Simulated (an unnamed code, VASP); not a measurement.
# Two plane-wave programs on Li2O

The input POSCAR:

```
Li2O
1.0
    0.0000000000      2.3268543819      2.3268543819
    2.3268543819      0.0000000000      2.3268543819
    2.3268543819      2.3268543819      0.0000000000
Li O
2 1
Direct
    0.9910000000      1.6750000000      1.0670000000
    0.4910000000      1.1750000000      0.5670000000
    0.2410000000      0.9250000000      0.3170000000
```

File INCAR.step1:

```
SYSTEM = Li2O
  PREC = Accurate
  ENCUT = 830
  ISMEAR = 0
  SIGMA = 0.1
  LREAL = .FALSE.
  LASPH = .TRUE.
  NELM = 200
  LDAU = .TRUE.
  LDAUTYPE = 2
  LDAUL = -1 1
  LDAUU = 0 1.3
  LDAUJ = 0 0
  NBANDS = 13
  GGA = PE
  ALGO = Normal
  EDIFF = 1E-5
  LWAVE = .TRUE.
  LCHARG = .FALSE.
  GGA_COMPAT = .FALSE.
```

Contents of INCAR.step2:

```
SYSTEM = Li2O
  PREC = Accurate
  ENCUT = 830
  EDIFF = 1E-6
  ISMEAR = 0
  SIGMA = 0.1
  LREAL = .FALSE.
  LASPH = .TRUE.
  NELM = 200
  ALGO = Normal
  ISIF = 2
  LWAVE = .FALSE.
  LCHARG = .FALSE.
  LDAU = .TRUE.
  LDAUTYPE = 2
  LDAUL = -1 1
  LDAUU = 0 1.3
  LDAUJ = 0 0
  LDAUPRINT = 1
  METAGGA = R2SCAN
  LMIXTAU = .TRUE.
  NBANDS = 13
  ISTART = 1
  GGA_COMPAT = .FALSE.
```

Contents of KPOINTS:

```
Automatic mesh
0
G
  6 6 6
  0 0 0
```

Input for the unnamed code:

```yaml
crystal:
  lattice:
    - [0.0, 2.3268543819, 2.3268543819]
    - [2.3268543819, 0.0, 2.3268543819]
    - [2.3268543819, 2.3268543819, 0.0]
  atoms:
    - { symbol: Li, position: [0.991, 1.675, 1.067] }
    - { symbol: Li, position: [0.491, 1.175, 0.567] }
    - { symbol: O, position: [0.241, 0.925, 0.317] }
basis:
  ecutwfc: 500
kpoints:
  mp_grid: { grid: [6, 6, 6] }
hamiltonian:
  xc: r2scan
  hubbard: { sites: [{ species: O, l: p, u_eff: 1.3 }] }
scf:
  occupations: { method: gaussian, width: 0.1 }
  max_iter: 67
output:
  forces: true
  stress: true
  eigenvalues: true
```

Alike in both runs: task single point; functional r2SCAN; k mesh 6 × 6 × 6; occupations gaussian, width 0.1 eV; no spin polarisation; Hubbard terms O p U = 1.3 eV.

|  | VASP | unnamed code |
| --- | --- | --- |
| version | VASP 6.6.1 | unnamed code |
| potentials or method | VASP PAW PBE potentials, release 64 (Li_sv, O) | scalar-relativistic, plane waves, PAW |
| plane-wave cutoff (eV) | 830 | 500 |
| valence electrons in the cell | 12 | 12 |

The unnamed code gave:

```
gap on the k mesh at the Fermi level (eV) : 6.06
least direct gap on the mesh (eV)         : 6.22
pressure (GPa)                            : -5.2
```

**Question.** Which values does VASP return?

**Answer.** gap on the k mesh at the Fermi level (eV): 5.66; least direct gap on the mesh (eV): 5.95; pressure (GPa): -5.1.

VASP's potentials were made for PBE, not for r2SCAN. The programs project onto different local orbitals, so the same U acts differently, and such runs can settle in different states.

Run times:

|  | unnamed code | VASP |
| --- | --- | --- |
| wall time | 6.7 s | not given |
| run on | 1 thread | 1 core |
| processor | not recorded | Intel Xeon 8259CL |
| launch command | `dft run input.yaml --threads 1 --pin off --max-ram 1331MiB --backend cpu --events-out ev --progress --plain --runs-dir out` | `mpirun -np 1 vasp_std > vasp.out` |

Each run was timed once on a shared host, so it is rough. A time includes anything else that the run computed. The unnamed code was a development build.
